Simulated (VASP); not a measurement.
# Ta (Im-3m) in VASP: a series of runs

The runs below take Ta through relaxation of cell and atoms, with LDA.

Program: VASP 6.6.1. These are calculated values, not measurements. Logs are shortened: lines on timing, memory, paths and dates and some standing lists are left out, and cuts for length are marked.

## (1) The cell of the first run

It takes space group Im-3m (No. 229, cubic). The conventional cell has a = 3.253 Å, b = 3.253 Å, c = 3.253 Å, α = 90.00°, β = 90.00°, γ = 90.00°. Ta (site symmetry m-3m) has 14 Ta at 2.82 to 3.25 Å within 3.7 Å.

## (2) Relaxation of cell and atoms, LDA

Input file INCAR:

```
ALGO = Normal
EDIFF = 1E-7
EDIFFG = -0.001
ENCUT = 500
GGA = CA
GGA_COMPAT = False
IBRION = 2
ISIF = 3
ISMEAR = -1
LASPH = True
LCHARG = False
LREAL = False
LWAVE = False
NELM = 120
NELMIN = 4
NSW = 80
PREC = Accurate
SIGMA = 0.15
```

Input file KPOINTS:

```
k-points
0
Gamma
  18 18 18
```

Input file POSCAR:

```
Ta
1.0
   -1.6263535642      1.6263535642      1.6263535642
    1.6263535642     -1.6263535642      1.6263535642
    1.6263535642      1.6263535642     -1.6263535642
Ta
1
Direct
    0.0000000000      0.0000000000      0.0000000000
```

Potentials or basis: VASP PAW LDA potentials, release 64 (Ta_pv).

Launch:

```sh
$ cat potpaw_LDA.64/Ta_pv/POTCAR > POTCAR
$ mpirun -np 1 vasp_std > vasp.out
```

OUTCAR:

```text
EDIFF = 1E-7
   EDIFFG = -0.001
   ENCUT = 500
   GGA = CA
   IBRION = 2
   ISIF = 3
   ISMEAR = -1
   LASPH = True
   LREAL = False
   NELM = 120
   NELMIN = 4
   NSW = 80
   PREC = Accurate

 ion  position               nearest neighbor table
   1  0.000  0.000  0.000-

  LATTYP: Found a body centered cubic cell.
 ALAT       =     3.2527071284

  Lattice vectors:

 A1 = (  -1.6263535642,   1.6263535642,   1.6263535642)
 A2 = (   1.6263535642,  -1.6263535642,   1.6263535642)
 A3 = (   1.6263535642,   1.6263535642,  -1.6263535642)

Analysis of symmetry for initial positions (statically):
=====================================================================
 Subroutine PRICEL returns:
 Original cell was already a primitive cell.

 Routine SETGRP: Setting up the symmetry group for a
 body centered cubic supercell.

 Subroutine GETGRP returns: Found 48 space group operations
 (whereof 48 operations were pure point group operations)
 out of a pool of 48 trial point group operations.

The static configuration has the point symmetry O_h .

Analysis of symmetry for dynamics (positions and initial velocities):
=====================================================================
 Subroutine PRICEL returns:
 Original cell was already a primitive cell.

 Routine SETGRP: Setting up the symmetry group for a
 body centered cubic supercell.

 Subroutine GETGRP returns: Found 48 space group operations
 (whereof 48 operations were pure point group operations)
 out of a pool of 48 trial point group operations.

The dynamic configuration has the point symmetry O_h .

 Subroutine INISYM returns: Found 48 space group operations
 (whereof 48 operations are pure point group operations),
 and found     1 'primitive' translations

----------------------------------------------------------------------------------------

                                     Primitive cell

  volume of cell :      17.2070

  direct lattice vectors                    reciprocal lattice vectors
    -1.626353564  1.626353564  1.626353564     0.000000000  0.307436225  0.307436225
     1.626353564 -1.626353564  1.626353564     0.307436225  0.000000000  0.307436225
     1.626353564  1.626353564 -1.626353564     0.307436225  0.307436225  0.000000000

[... 88 lines left out ...]
   ISYM   =      2    0-nonsym 1-usesym 2-fastsym
   POTIM  = 0.5000    time-step for ionic-motion
   TEBEG  =    0.0;   TEEND  =   0.0 temperature during run
   PSTRESS=    0.0 pullay stress
   NELECT =      11.0000    total number of electrons
   NUPDOWN=      -1.0000    fix difference up-down
   EMIN   =  10.00;   EMAX   =-10.00  energy-range for DOS
   EFERMI =   0.00;   METHOD = LEGACY
   ISMEAR =    -1;   SIGMA  =   0.15  broadening in eV -4-tet -1-fermi 0-gaus
   EFERMI_NEDOS =   21; number of points for ismear=-14 and -15
   IALGO  =     38    algorithm
   IMIX   =      4    mixing-type and parameters
     AMIX     =   0.40;   BMIX     =  1.00
     AMIX_MAG =   1.60;   BMIX_MAG =  1.00
  volume/ion in A,a.u.               =      17.21       116.12
  Fermi-wavevector in a.u.,A,eV,Ry     =   1.410276  2.665035 27.060331  1.988878
  Thomas-Fermi vector in A             =   2.532246
   LORBIT       =      0    0 simple, 1 ext, 2 COOP (PROOUT), +10 PAW based schemes
   GGA     = CA    functional components
   LHFCALC =     F    Hartree Fock is set to
   AEXX    =    0.0000 exact exchange contribution
   IVDW    =     0    specifies the selected vdW correction
   LEPSILON=     F    determine dielectric tensor
   LRPA    =     F    only Hartree local field effects (RPA)
 conjugate gradient relaxation of ions
 non-spin polarized calculation
  energy-cutoff  :      500.00
  volume of cell :       17.21
 maximum number of plane-waves:       466
 NGX is ok and might be reduce to    24

--------------------------------------- Ionic step        1  -------------------------------------------

 number of electron      10.9999999 magnetization

 Free energy of the ion-electron system (eV)
  ---------------------------------------------------
  ext. energy  EPLUGINS =         0.00000000
  ---------------------------------------------------
  free energy    TOTEN  =       -12.87462685 eV

  energy without entropy =      -12.78491141  energy(sigma->0) =      -12.82976913

------------------------ aborting loop because EDIFF is reached ----------------------------------------

  FORCE on cell =-STRESS in cart. coord.  units (eV):
  Direction    XX          YY          ZZ          XY          YZ          ZX
  --------------------------------------------------------------------------------------
  -------------------------------------------------------------------------------------
  Total        0.1431851      0.1431851      0.1431851     -0.0000000      0.0000000     -0.0000000
  in kB       13.3322524     13.3322524     13.3322524     -0.0000000      0.0000000     -0.0000000
  external PRESSURE =      13.3322524 kB  Pullay stress =       0.0000000 kB
[... 57 lines left out ...]
--------------------------------------- Ionic step        3  -------------------------------------------

 number of electron      11.0000000 magnetization

 Free energy of the ion-electron system (eV)
  ---------------------------------------------------
  ext. energy  EPLUGINS =         0.00000000
  ---------------------------------------------------
  free energy    TOTEN  =       -12.87506249 eV

  energy without entropy =      -12.78468339  energy(sigma->0) =      -12.82987294

 E-fermi :   5.7650     XC(G=0): -12.9974

 val. band max:        5.7618375624   @ k =  -0.3889   0.4444   0.1667
 cond. band min:       5.7668270593   @ k =  -0.2222   0.2222   0.1111
 fundamental gap:      0.0049894970
 Fermi energy:         5.7649878263

 k-point     1 :       0.0000    0.0000    0.0000
  band No.  band energies     occupation
      1     -27.0053      2.00000
      2     -27.0053      2.00000
      3     -27.0053      2.00000
      4      -2.2577      2.00000
      5       6.4036      0.02793
      6       6.4036      0.02793
      7       6.4036      0.02792
      8       9.8038      0.00000
      9       9.8038      0.00000
[... 265 lines left out ...]
 k-point    24 :       0.3889    0.1111    0.0000
  band No.  band energies     occupation
      1     -28.2824      2.00000
      2     -27.4804      2.00000
      3     -27.0754      2.00000
      4       1.6091      2.00000
      5       4.1685      1.99995
      6       6.6042      0.00741
      7       9.5757      0.00000
      8      10.9401      0.00000
      9      13.9958      0.00000

 [... further k-points ...]
[... 5 lines left out ...]
  --------------------------------------------------------------------------------------
  -------------------------------------------------------------------------------------
  Total       -0.0006414     -0.0006414     -0.0006414      0.0000000      0.0000000     -0.0000000
  in kB       -0.0593558     -0.0593558     -0.0593558      0.0000000      0.0000000     -0.0000000
  external PRESSURE =      -0.0593558 kB  Pullay stress =       0.0000000 kB
[... 16 lines left out ...]
  FREE ENERGIE OF THE ION-ELECTRON SYSTEM (eV)
  ---------------------------------------------------
  free  energy   TOTEN  =       -12.8750624948 eV

  energy  without entropy=      -12.7846833874  energy(sigma->0) =      -12.82987294

 reached required accuracy - stopping structural energy minimisation
```

Wall time 36 s (1 thread of Intel Xeon (Emerald Rapids), shared host); peak memory 0.16 GiB.

What came out:

| Property | Result |
| --- | --- |
| Free energy | -12.8751 eV |
| Relaxed volume | 17.31 Å³/atom |
| Relaxed cell | a = 2.823 Å, b = 2.823 Å, c = 2.823 Å, α = 109.47°, β = 109.47°, γ = 109.47° |
| Space group after relaxing (to 0.1 Å) | Im-3m (No. 229) |
| Energy gained by relaxing | 0.4 meV/atom |
| Ionic steps | 3 |
| Pressure after relaxing | 0.0 GPa |
| Band gap on the k mesh | zero (an odd number of electrons rules out a gap without spin polarisation) |

The path:
| step | energy change (eV) | largest force (eV/Å) | pressure (GPa) | volume (Å³) |
| --- | --- | --- | --- | --- |
| 1 | 0.0000 | 0.0000 | 1.33 | 17.21 |
| 2 | 0.0020 | 0.0000 | -3.07 | 17.57 |
| 3 | -0.0004 | 0.0000 | -0.01 | 17.31 |

Final structure:
```cif
data_structure
_symmetry_space_group_name_H-M 'P 1'
_symmetry_Int_Tables_number 1
_cell_length_a 2.8227
_cell_length_b 2.8227
_cell_length_c 2.8227
_cell_angle_alpha 109.471
_cell_angle_beta 109.471
_cell_angle_gamma 109.471
_cell_volume 17.31
loop_
_atom_site_label
_atom_site_type_symbol
_atom_site_fract_x
_atom_site_fract_y
_atom_site_fract_z
_atom_site_occupancy
Ta1 Ta 0.00000 0.00000 0.00000 1
```

Caveat: spin-orbit coupling is left out, which moves the levels of the heavy elements.

## (3) Relaxation of cell and atoms, LDA

This run uses another cell than the first one, of 17.11 Å³/atom.

Input file INCAR:

```
  PREC = Accurate
  ENCUT = 500
  EDIFF = 1E-7
  ISMEAR = 0
  SIGMA = 0.1
  LREAL = False
  LASPH = True
  NELM = 120
  ALGO = Normal
  ISIF = 3
  LWAVE = False
  LCHARG = False
  IBRION = 2
  NSW = 100
  EDIFFG = -0.002
  GGA_COMPAT = False
  NELMIN = 4
```

Input file KPOINTS:

```
Automatic mesh
0
Gamma
  18 18 18
```

Input file POSCAR:

```
Ta
1.0
   -1.6232058259      1.6232058259      1.6232058259
    1.6232058259     -1.6232058259      1.6232058259
    1.6232058259      1.6232058259     -1.6232058259
Ta
1
Direct
    0.0000000000      0.0000000000      0.0000000000
```

Potentials or basis: VASP PAW LDA potentials, release 64 (Ta_pv).

Launch:

```sh
$ cat potpaw_LDA.64/Ta_pv/POTCAR > POTCAR
$ mpirun -np 1 vasp_std > vasp.out
```

OUTCAR:

```text
PREC = Accurate
   ENCUT = 500
   EDIFF = 1E-7
   ISMEAR = 0
   LREAL = False
   LASPH = True
   NELM = 120
   ISIF = 3
   IBRION = 2
   NSW = 100
   EDIFFG = -0.002
   NELMIN = 4

 ion  position               nearest neighbor table
   1  0.000  0.000  0.000-

  LATTYP: Found a body centered cubic cell.
 ALAT       =     3.2464116518

  Lattice vectors:

 A1 = (  -1.6232058259,   1.6232058259,   1.6232058259)
 A2 = (   1.6232058259,  -1.6232058259,   1.6232058259)
 A3 = (   1.6232058259,   1.6232058259,  -1.6232058259)

Analysis of symmetry for initial positions (statically):
=====================================================================
 Subroutine PRICEL returns:
 Original cell was already a primitive cell.

 Routine SETGRP: Setting up the symmetry group for a
[... 352 lines left out ...]

  energy without entropy =      -12.82707534  energy(sigma->0) =      -12.82995814

 E-fermi :   5.7489     XC(G=0): -13.0093

 val. band max:        5.7487813671   @ k =  -0.3333   0.3333   0.1667
 cond. band min:       5.7598145764   @ k =  -0.2222   0.2222   0.1667
 fundamental gap:      0.0110332093
 Fermi energy:         5.7488678873

 k-point     1 :       0.0000    0.0000    0.0000
  band No.  band energies     occupation
      1     -26.9837      2.00000
      2     -26.9837      2.00000
      3     -26.9837      2.00000
      4      -2.2469      2.00000
      5       6.4187      0.00000
      6       6.4187      0.00000
      7       6.4187      0.00000
      8       9.8285      0.00000
      9       9.8285      0.00000
[... 265 lines left out ...]
 k-point    24 :       0.3889    0.1111    0.0000
  band No.  band energies     occupation
      1     -28.2693      2.00000
      2     -27.4618      2.00000
      3     -27.0542      2.00000
      4       1.6183      2.00000
      5       4.1785      2.00000
      6       6.6293      0.00000
      7       9.6005      0.00000
      8      10.9693      0.00000
      9      14.0325      0.00000

 [... further k-points ...]
[... 5 lines left out ...]
  --------------------------------------------------------------------------------------
  -------------------------------------------------------------------------------------
  Total        0.0019274      0.0019274      0.0019274     -0.0000000     -0.0000000      0.0000000
  in kB        0.1787636      0.1787636      0.1787636     -0.0000000     -0.0000000      0.0000000
  external PRESSURE =       0.1787636 kB  Pullay stress =       0.0000000 kB
[... 16 lines left out ...]
  FREE ENERGIE OF THE ION-ELECTRON SYSTEM (eV)
  ---------------------------------------------------
  free  energy   TOTEN  =       -12.8328409457 eV

  energy  without entropy=      -12.8270753355  energy(sigma->0) =      -12.82995814

 reached required accuracy - stopping structural energy minimisation
```

OSZICAR:

```text
N       E                     dE             d eps       ncg     rms          rms(c)
DAV:   1     0.427358649500E+02    0.42736E+02   -0.64734E+03  3518   0.114E+03
DAV:   2    -0.127036133168E+02   -0.55439E+02   -0.54620E+02  4493   0.241E+02
DAV:   3    -0.132854993312E+02   -0.58189E+00   -0.56625E+00  3977   0.251E+01
[... 81 lines left out ...]
       N       E                     dE             d eps       ncg     rms          rms(c)
DAV:   1    -0.128328409504E+02   -0.23340E-07   -0.18613E-07  1758   0.641E-03    0.757E-04
DAV:   2    -0.128328409464E+02    0.40245E-08   -0.89026E-09  1758   0.121E-03    0.213E-04
DAV:   3    -0.128328409457E+02    0.65484E-09   -0.34830E-09  1758   0.660E-04    0.119E-04
DAV:   4    -0.128328409457E+02    0.63892E-10   -0.12918E-10  1758   0.144E-04
  13 F= -.12832841E+02 E0= -.12829958E+02  d E =-.399139E-07
```

CONTCAR:

```text
Ta
   1.00000000000000
    -1.6284883729460324    1.6284883729460324    1.6284883729460324
     1.6284883729460324   -1.6284883729460324    1.6284883729460324
     1.6284883729460324    1.6284883729460324   -1.6284883729460324
  Ta
     1
Direct
     0.0000000000000000    0.0000000000000000    1.0000000000000000

  0.00000000E+00  0.00000000E+00  0.00000000E+00
```

Wall time 1.7 min (1 thread of Intel Xeon 8481C, shared host); peak memory 0.16 GiB.

What came out:

```
Free energy                           : -12.8328 eV
Relaxed volume                        : 17.27 Å³/atom
Relaxed cell                          : a = 2.821 Å, b = 2.821 Å, c = 2.821 Å, α = 109.47°, β = 109.47°, γ = 109.47°
Space group after relaxing (to 0.1 Å) : Im-3m (No. 229)
Energy gained by relaxing             : 1.2 meV/atom
Ionic steps                           : 13
Pressure after relaxing               : 0.0 GPa
Band gap on the k mesh                : zero (an odd number of electrons rules out a gap without spin polarisation)
```

The path:
```tsv
step	energy change (eV)	largest force (eV/Å)	pressure (GPa)	volume (Å³)
1	0.0000	0.0000	2.23	17.11
2	0.0059	0.0000	-5.19	17.70
3	-0.0012	0.0000	-0.02	17.28
4	-0.0012	0.0000	0.02	17.27
5	-0.0012	0.0000	0.02	17.27
6	-0.0012	0.0000	0.02	17.27
7	-0.0012	0.0000	0.02	17.27
8	-0.0012	0.0000	0.02	17.27
9	-0.0012	0.0000	0.02	17.27
10	-0.0012	0.0000	0.02	17.27
11	-0.0012	0.0000	0.02	17.27
12	-0.0012	0.0000	0.02	17.27
13	-0.0012	0.0000	0.02	17.27
```

Final structure:
```
Ta
1.0
    -1.62849    1.62849    1.62849
     1.62849   -1.62849    1.62849
     1.62849    1.62849   -1.62849
Ta
1
Cartesian
  1.6285 1.6285 -1.6285
```

Levels at points of the mesh, in eV from the Fermi level:
```
           k point  band 3  band 4  band 5  band 6  band 7  band 8  band 9
(0.00, 0.00, 0.00)  -32.73   -8.00    0.67    0.67    0.67    4.08    4.08
(0.50, 0.00, 0.00)  -32.74   -4.56   -1.71    1.94    3.99    5.05    8.17
(0.50, 0.50, 0.50)  -33.68   -4.07   -4.07    7.13    7.13    7.13    9.14
```

Caveat: spin-orbit coupling is left out, which moves the levels of the heavy elements.

## (4) Relaxation of cell and atoms, LDA

This run uses another cell than the first one, of 18.01 Å³/atom.

Input file INCAR:

```
PREC     = Accurate       # precision mode
ENCUT    = 500            # plane-wave cutoff, eV
EDIFF    = 1E-7           # SCF threshold, eV
ISMEAR   = 0              # smearing method
SIGMA    = 0.1            # smearing width, eV
LREAL    = F              # projectors in reciprocal space
LASPH    = T              # aspherical terms in the spheres
NELM     = 120            # most SCF steps
ALGO     = Normal         # electronic algorithm
ISIF     = 3              # what is computed and relaxed
LWAVE    = F              # write WAVECAR
LCHARG   = F              # write CHGCAR
GGA      = CA             # functional
IBRION   = 2              # ionic algorithm
NSW      = 100            # ionic steps
EDIFFG   = -0.05          # ionic threshold
GGA_COMPAT= F            
NELMIN   = 4
```

Input file KPOINTS:

```
regular mesh
0
Gamma
  8 8 8
```

Input file POSCAR:

```
Ta
1.0
   -1.6512800000      1.6512800000      1.6512800000
    1.6512800000     -1.6512800000      1.6512800000
    1.6512800000      1.6512800000     -1.6512800000
Ta
1
Direct
    0.0000000000      0.0000000000      0.0000000000
```

Launch:

```sh
$ cat potpaw_LDA.64/Ta_pv/POTCAR > POTCAR
$ mpirun -np 1 vasp_std > vasp.out
```

Run time: 19 s. Hardware: 1 thread of Intel Xeon 8481C, shared host; peak memory 0.14 GiB.

The run converged. Its results:

| Property | Result |
| --- | --- |
| Free energy | -12.8679 eV |
| Relaxed volume | 17.19 Å³/atom |
| Relaxed cell | a = 2.816 Å, b = 2.816 Å, c = 2.816 Å, α = 109.47°, β = 109.47°, γ = 109.47° |
| Space group after relaxing (to 0.1 Å) | Im-3m (No. 229) |
| Energy gained by relaxing | 26.4 meV/atom |
| Ionic steps | 4 |
| Pressure after relaxing | -0.1 GPa |
| Band gap on the k mesh | zero (an odd number of electrons rules out a gap without spin polarisation) |

The path:
```tsv
step	energy change (eV)	largest force (eV/Å)	pressure (GPa)	volume (Å³)
1	0.0000	0.0000	-9.90	18.01
2	0.1639	0.0000	34.41	15.26
3	-0.0263	0.0000	-0.61	17.23
4	-0.0264	0.0000	-0.06	17.19
```

Final structure:
```
Ta
1.0
    -1.62596    1.62596    1.62596
     1.62596   -1.62596    1.62596
     1.62596    1.62596   -1.62596
Ta
1
Direct
  0.00000 0.00000 0.00000
```

Levels at points of the mesh, in eV from the Fermi level:
```
           k point  band 1  band 2  band 3  band 4  band 5  band 6  band 7  band 8  band 9
(0.00, 0.00, 0.00)  -32.65  -32.65  -32.65   -7.95    0.74    0.74    0.74    4.16    4.16
(0.50, 0.00, 0.00)  -34.04  -33.09  -32.66   -4.52   -1.66    2.03    4.08    5.15    8.28
(0.50, 0.50, 0.50)  -33.61  -33.61  -33.61   -4.04   -4.04    7.24    7.24    7.24    9.25
```

Caveat: spin-orbit coupling is left out, which moves the levels of the heavy elements. LDA usually gives volumes a few per cent too small.

## (5) Summary

| cell | k mesh | smearing | gap on the mesh (eV) | pressure (GPa) | relaxed volume (Å³/atom) |
| --- | --- | --- | --- | --- | --- |
| relaxed from a = 2.817 Å, angles 109.5°, 1 atom | 18 × 18 × 18 | fermi-dirac 0.15 eV | none | 0.0 | 17.31 |
| relaxed from a = 2.811 Å, angles 109.5°, 1 atom | 18 × 18 × 18 | gaussian 0.1 eV | none | 0.0 | 17.27 |
| relaxed from a = 2.860 Å, angles 109.5°, 1 atom | 8 × 8 × 8 | gaussian 0.1 eV | none | -0.1 | 17.19 |

Alike in all rows: task relaxation of cell and atoms; level LDA; potentials or basis VASP PAW LDA potentials, release 64 (Ta_pv); no spin polarisation; cutoff (eV) 500.

Caveats: spin-orbit coupling is left out, which moves the levels of the heavy elements.

Total energies depend on the potentials used, so only differences within one code and one set of settings carry meaning.

The gap in the log of VASP goes by the Fermi energy; the results here count the filled bands.